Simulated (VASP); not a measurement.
# Cs (P6_3/mmc) in VASP: further runs

The runs below take Cs through single point, with PBE.

Everything below comes from runs of VASP 6.6.1. Logs are shortened: lines on timing, memory, paths and dates and some standing lists are left out, and cuts for length are marked.

## Step 1: The cell of the first run

It takes space group P6_3/mmc (No. 194, hexagonal). Conventional cell: a = 5.407 Å, b = 5.407 Å, c = 8.861 Å, α = 90.00°, β = 90.00°, γ = 120.00°.

This isn't the form of Cs at room conditions, which is bcc.

## Step 2: Single point, PBE (112.16 Å³/atom)

Contents of INCAR:

```
ALGO = Normal ; EDIFF = 1E-6
ENCUT = 520 ; GGA = PE
ISIF = 2 ; ISMEAR = -1
LASPH = True ; LCHARG = False
LREAL = False ; LWAVE = False
NBANDS = 16 ; NELM = 80
PREC = Accurate ; SIGMA = 0.1
```

Contents of KPOINTS:

```
k-points
0
Gamma
  8 8 4
```

Contents of POSCAR:

```
Cs
1.0
    5.4068130408      0.0000000000      0.0000000000
   -2.7034065204      4.6824374469      0.0000000000
    0.0000000000      0.0000000000      8.8606026585
Cs
2
Direct
    0.3333333333      0.6666666667      0.2500000000
    0.6666666667      0.3333333333      0.7500000000
```

Potentials or basis: VASP PAW PBE potentials, release 64 (Cs_sv).

The run is started by

```bash
$ cat potpaw_PBE.64/Cs_sv/POTCAR > POTCAR
$ mpirun -np 1 vasp_std > vasp.out
```

OUTCAR:

```text
EDIFF = 1E-6
   ENCUT = 520
   GGA = PE
   ISIF = 2
   ISMEAR = -1
   LASPH = True
   LREAL = False
   NELM = 80
   PREC = Accurate

 ion  position               nearest neighbor table
   1  0.333  0.667  0.250-
   2  0.667  0.333  0.750-

  LATTYP: Found a hexagonal cell.
 ALAT       =     5.4068130408
 C/A-ratio  =     1.6387847317

  Lattice vectors:

 A1 = (   5.4068130408,   0.0000000000,   0.0000000000)
 A2 = (  -2.7034065204,   4.6824374469,   0.0000000000)
 A3 = (   0.0000000000,   0.0000000000,   8.8606026585)

Analysis of symmetry for initial positions (statically):
=====================================================================
 Subroutine PRICEL returns:
 Original cell was already a primitive cell.

 Routine SETGRP: Setting up the symmetry group for a
 hexagonal supercell.

 Subroutine GETGRP returns: Found 24 space group operations
 (whereof 12 operations were pure point group operations)
 out of a pool of 24 trial point group operations.

The static configuration has the point symmetry D_3d.
 The point group associated with its full space group is D_6h.

Analysis of symmetry for dynamics (positions and initial velocities):
=====================================================================
 Subroutine PRICEL returns:
 Original cell was already a primitive cell.

 Routine SETGRP: Setting up the symmetry group for a
 hexagonal supercell.

 Subroutine GETGRP returns: Found 24 space group operations
 (whereof 12 operations were pure point group operations)
 out of a pool of 24 trial point group operations.

The dynamic configuration has the point symmetry D_3d.
 The point group associated with its full space group is D_6h.

 Subroutine INISYM returns: Found 24 space group operations
 (whereof 12 operations are pure point group operations),
 and found     1 'primitive' translations

----------------------------------------------------------------------------------------

                                     Primitive cell

  volume of cell :     224.3244

  direct lattice vectors                    reciprocal lattice vectors
     5.406813041  0.000000000  0.000000000     0.184951836  0.106781992  0.000000000
    -2.703406520  4.682437447  0.000000000     0.000000000  0.213563985  0.000000000
     0.000000000  0.000000000  8.860602658     0.000000000  0.000000000  0.112859140

  length of vectors
[... 78 lines left out ...]
   LSORBIT =      F    spin-orbit coupling
   LASPH  =      T    aspherical Exc in radial PAW
   ENCUT  =  520.0 eV  38.22 Ry    6.18 a.u.  10.05 10.05 16.47*2*pi/ulx,y,z
   NELM   =     80;   NELMIN=  2; NELMDL= -5     # of ELM steps
   EDIFF  = 0.1E-05   stopping-criterion for ELM
   LREAL  =      F    real-space projection
   EDIFFG = 0.1E-04   stopping-criterion for IOM
   NSW    =      0    number of steps for IOM
   IBRION =     -1    ionic relax: 0-MD 1-quasi-New 2-CG
   NFREE  =      0    steps in history (QN), initial steepest desc. (CG)
   ISIF   =      2    stress and relaxation
   ISYM   =      2    0-nonsym 1-usesym 2-fastsym
   POTIM  = 0.5000    time-step for ionic-motion
   TEBEG  =    0.0;   TEEND  =   0.0 temperature during run
   PSTRESS=    0.0 pullay stress
   NELECT =      18.0000    total number of electrons
   NUPDOWN=      -1.0000    fix difference up-down
   EMIN   =  10.00;   EMAX   =-10.00  energy-range for DOS
   EFERMI =   0.00;   METHOD = LEGACY
   ISMEAR =    -1;   SIGMA  =   0.10  broadening in eV -4-tet -1-fermi 0-gaus
   EFERMI_NEDOS =   21; number of points for ismear=-14 and -15
   IALGO  =     38    algorithm
   IMIX   =      4    mixing-type and parameters
     AMIX     =   0.40;   BMIX     =  1.00
     AMIX_MAG =   1.60;   BMIX_MAG =  1.00
  volume/ion in A,a.u.               =     112.16       756.91
  Fermi-wavevector in a.u.,A,eV,Ry     =   0.706112  1.334358  6.783781  0.498594
  Thomas-Fermi vector in A             =   1.791805
   LORBIT       =      0    0 simple, 1 ext, 2 COOP (PROOUT), +10 PAW based schemes
   GGA     = PE    functional components
   LHFCALC =     F    Hartree Fock is set to
   AEXX    =    0.0000 exact exchange contribution
   IVDW    =     0    specifies the selected vdW correction
   LEPSILON=     F    determine dielectric tensor
   LRPA    =     F    only Hartree local field effects (RPA)
 non-spin polarized calculation
  energy-cutoff  :      520.00
  volume of cell :      224.32
 maximum number of plane-waves:      6060
   NGX = 21   NGY = 21   NGZ = 33

 number of electron      18.0000003 magnetization

 Free energy of the ion-electron system (eV)
  ---------------------------------------------------
  ext. energy  EPLUGINS =         0.00000000
  ---------------------------------------------------
  free energy    TOTEN  =        -1.74016955 eV

  energy without entropy =       -1.65782262  energy(sigma->0) =       -1.69899609

 E-fermi :   0.5054     XC(G=0):  -5.4685

 val. band max:        0.5043148214   @ k =   0.5000  -0.0000   0.0000
 cond. band min:       0.5281322566   @ k =   0.2500  -0.0000   0.2500
 fundamental gap:      0.0238174353
 Fermi energy:         0.5054255563

 k-point     1 :       0.0000    0.0000    0.0000
  band No.  band energies     occupation
      1     -23.3196      2.00000
      2     -23.3128      2.00000
      3     -10.2072      2.00000
      4     -10.0803      2.00000
      5     -10.0803      2.00000
      6     -10.0606      2.00000
[... 433 lines left out ...]
      3     -10.1880      2.00000
      4     -10.1880      2.00000
      5     -10.1003      2.00000
      6     -10.1003      2.00000
[... 8 lines left out ...]
     15       3.3691      0.00000
     16       3.3691      0.00000

 [... further k-points ...]

------------------------ aborting loop because EDIFF is reached ----------------------------------------

  FORCE on cell =-STRESS in cart. coord.  units (eV):
  Direction    XX          YY          ZZ          XY          YZ          ZX
  --------------------------------------------------------------------------------------
  -------------------------------------------------------------------------------------
  Total        0.1375974      0.1375974      0.1022531      0.0000000      0.0000000      0.0000000
  in kB        0.9827524      0.9827524      0.7303151      0.0000000      0.0000000      0.0000000
  external PRESSURE =       0.8986067 kB  Pullay stress =       0.0000000 kB

 VOLUME and BASIS-vectors are now :
 -----------------------------------------------------------------------------
  energy-cutoff  :      520.00
  volume of cell :      224.32
      direct lattice vectors                 reciprocal lattice vectors
     5.406813041  0.000000000  0.000000000     0.184951836  0.106781992  0.000000000
    -2.703406520  4.682437447  0.000000000     0.000000000  0.213563985  0.000000000
     0.000000000  0.000000000  8.860602658     0.000000000  0.000000000  0.112859140

 POSITION                                       TOTAL-FORCE (eV/Angst)
 -----------------------------------------------------------------------------------
     -0.00000      3.12162      2.21515        -0.000000      0.000000      0.000000
      2.70341      1.56081      6.64545         0.000000      0.000000      0.000000
 -----------------------------------------------------------------------------------
    total drift:                               -0.000000      0.000000     -0.000000

  FREE ENERGIE OF THE ION-ELECTRON SYSTEM (eV)
  ---------------------------------------------------
  free  energy   TOTEN  =        -1.7401695538 eV

  energy  without entropy=       -1.6578226241  energy(sigma->0) =       -1.69899609
```

stdout:

```text
POSCAR found type information on POSCAR Cs
 POSCAR found :  1 types and       2 ions
 scaLAPACK will be used
 LDA part: xc-table for (Slater+PW92), standard interpolation
 POSCAR, INCAR and KPOINTS ok, starting setup
 FFT: planning ... GRIDC
 FFT: planning ... GRID_SOFT
 FFT: planning ... GRID
 WAVECAR not read
 entering main loop
```

It took 37 s on 1 thread of AMD EPYC 9R45 (Zen 5), shared host; peak memory 0.32 GiB.

What came out:

| Property | Result |
| --- | --- |
| Free energy | -1.7402 eV |
| Pressure | 0.1 GPa |
| Band gap on the k mesh | zero (bands 9 and 10 overlap by 1.65 eV) |

Caveat: spin-orbit coupling is left out, which moves the levels of the heavy elements.

## Step 3: Single point, PBE (116.84 Å³/atom)

This run uses another cell than the first one, of 116.84 Å³/atom.

Contents of INCAR:

```
SYSTEM = Cs
  ALGO = Normal
  EDIFF = 1E-7
  ENCUT = 520
  GGA = PE
  ISIF = 2
  ISMEAR = -1
  LASPH = .TRUE.
  LCHARG = .FALSE.
  LREAL = .FALSE.
  LWAVE = .FALSE.
  NBANDS = 16
  NELM = 60
  PREC = Accurate
  SIGMA = 0.1
```

Contents of KPOINTS:

```
k-points
0
G
  8 8 4
  0 0 0
```

Contents of POSCAR:

```
Cs
1.0
    5.4808881778      0.0000000000      0.0000000000
   -2.7404440889      4.7465883973      0.0000000000
    0.0000000000      0.0000000000      8.9819958619
Cs
2
Direct
    0.3333333333      0.6666666667      0.2500000000
    0.6666666667      0.3333333333      0.7500000000
```

Potentials or basis: VASP PAW PBE potentials, release 64 (Cs_sv).

The run is started by

```bash
$ cat potpaw_PBE.64/Cs_sv/POTCAR > POTCAR
$ mpirun -np 1 vasp_std > vasp.out
```

Wall time 53 s (1 thread of AMD EPYC 9R45 (Zen 5), shared host); peak memory 0.33 GiB.

Results (log left out):

| Quantity | Value |
| --- | --- |
| Free energy | -1.7434 eV |
| Pressure | 0.0 GPa |
| Band gap on the k mesh | zero (bands 9 and 10 overlap by 1.64 eV) |

Levels at points of the mesh, in eV from the Fermi level:
```
           k point  band 5  band 6  band 7  band 8  band 9  band 10  band 11  band 12  band 13  band 14
(0.00, 0.00, 0.00)  -10.61  -10.59  -10.59  -10.59   -1.65    -0.02     0.75     2.40     2.40     2.41
(0.50, 0.00, 0.00)  -10.66  -10.64  -10.62  -10.61    0.00     0.35     0.80     0.99     1.64     2.01
(0.00, 0.00, 0.50)  -10.60  -10.60  -10.60  -10.60   -1.05    -1.05     1.64     1.64     2.41     2.41
(0.50, 0.00, 0.50)  -10.63  -10.63  -10.63  -10.63    0.19     0.19     0.92     0.92     1.68     1.68
```

Caveat: spin-orbit coupling is left out, which moves the levels of the heavy elements.

[end of part 1 of 2]

The gap in the log of VASP goes by the Fermi energy; the results here count the filled bands.